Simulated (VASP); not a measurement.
The system is CoO.

```xyz
4
Lattice="2.8512 0.0000 0.0000 -1.4256 2.4692 0.0000 0.0000 0.0000 5.1352" Properties=species:S:1:pos:R:3 pbc="T T T"
Co    0.0000    0.0000    0.0000
Co    0.0000    0.0000    2.5676
O     0.0000    1.6461    1.2838
O     1.4256    0.8231    3.8514
```

- Program: VASP 6.6.1
- Task: relaxation of cell and atoms
- Functional: PBEsol
- Potentials or basis: VASP PAW PBE potentials, release 64 (Co, O)
- Cutoff: 600 eV
- k mesh: 18 × 18 × 10
- Occupations: gaussian, width 0.1 eV
- Spin: no spin polarisation

At the start: pressure -19.6 GPa; volume 9.04 Å³/atom.

Question: Where does the relaxation end?

Answer: Over 9 steps the energy falls by 57.8 meV/atom and the volume is 8.30 Å³/atom (-8.2 %); space group P6_3/mmc (No. 194, to 0.1 Å) before and after.

The path:
| step | energy change (eV) | largest force (eV/Å) | pressure (GPa) | volume (Å³) |
| --- | --- | --- | --- | --- |
| 1 | 0.0000 | 0.0000 | -19.60 | 36.15 |
| 2 | -0.0596 | 0.0000 | 23.93 | 30.66 |
| 3 | -0.2227 | 0.0000 | 0.21 | 33.01 |
| 4 | -0.2227 | 0.0000 | 0.62 | 32.95 |
| 5 | -0.2272 | 0.0000 | 0.56 | 33.01 |
| 6 | -0.2309 | 0.0000 | 0.52 | 33.10 |
| 7 | -0.2311 | 0.0000 | 0.58 | 33.12 |
| 8 | -0.2309 | 0.0000 | -0.95 | 33.31 |
| 9 | -0.2312 | 0.0000 | 0.01 | 33.19 |

Final structure:
```yaml
crystal:
  lattice:
    - [2.81151, 0.00000, 0.00000]
    - [-1.40576, 2.43484, 0.00000]
    - [0.00000, 0.00000, 4.84899]
  atoms:
    - { symbol: Co, position: [0.00000, 0.00000, 0.00000] }
    - { symbol: Co, position: [0.00000, 0.00000, 0.50000] }
    - { symbol: O, position: [0.33333, 0.66667, 0.25000] }
    - { symbol: O, position: [0.66667, 0.33333, 0.75000] }
```

Caveat: the PAW data sets were made with another functional, which shifts forces and pressure a little; the run has no spin polarisation.

Time and hardware: the PBEsol cell relaxation behind this (4 atoms in its input) took 21 min on one MPI rank of Intel Xeon 8259CL. The command was `mpirun -np 1 vasp_std > vasp.out`. The host was shared with other jobs.
